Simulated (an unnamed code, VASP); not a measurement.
# Two plane-wave programs on Bi

```xyz
1
Lattice="-1.8656 1.8656 2.3345 1.8656 -1.8656 2.3345 1.8656 1.8656 -2.3345" Properties=species:S:1:pos:R:3 pbc="T T T"
Bi    0.0000    0.0000    0.0000
```

Alike in both runs: task single point; functional PBE; dispersion D3(BJ); k mesh 18 × 18 × 18; occupations gaussian, width 0.15 eV; no spin polarisation.

|  | VASP | unnamed code |
| --- | --- | --- |
| version | VASP 6.6.1 | unnamed code |
| potentials or method | VASP PAW PBE potentials, release 64 (Bi_d) | scalar-relativistic, plane waves, PAW |
| plane-wave cutoff (eV) | 520 | 420 |
| valence electrons in the cell | 15 | 15 |

VASP gave:

```
gap on the k mesh at the Fermi level (eV)                     : none
pressure (GPa)                                                : -3.5
traceless stress, the component that is largest in VASP (GPa) : -1.15
```

**Question.** Estimate the unnamed code's values.

**Answer.** gap on the k mesh at the Fermi level (eV): none; pressure (GPa): -3.5; traceless stress, the component that is largest in VASP (GPa): -1.16.

A gap of «none» marks a metal or a gap that the smearing closes.

Neither program's run includes spin-orbit coupling.

Time and hardware:

- unnamed code: 7.3 s of wall time on 1 thread of an Intel Xeon 6975P-C (Granite Rapids), started by `dft run input.yaml --threads 1 --pin off --max-ram 2048MiB --backend cpu --events-out ev --progress --plain --runs-dir out`.

Each run was timed once on a shared host, so it is rough. A run may also have computed things that aren't shown. The unnamed code was a development build. These times show the scale of the cost.
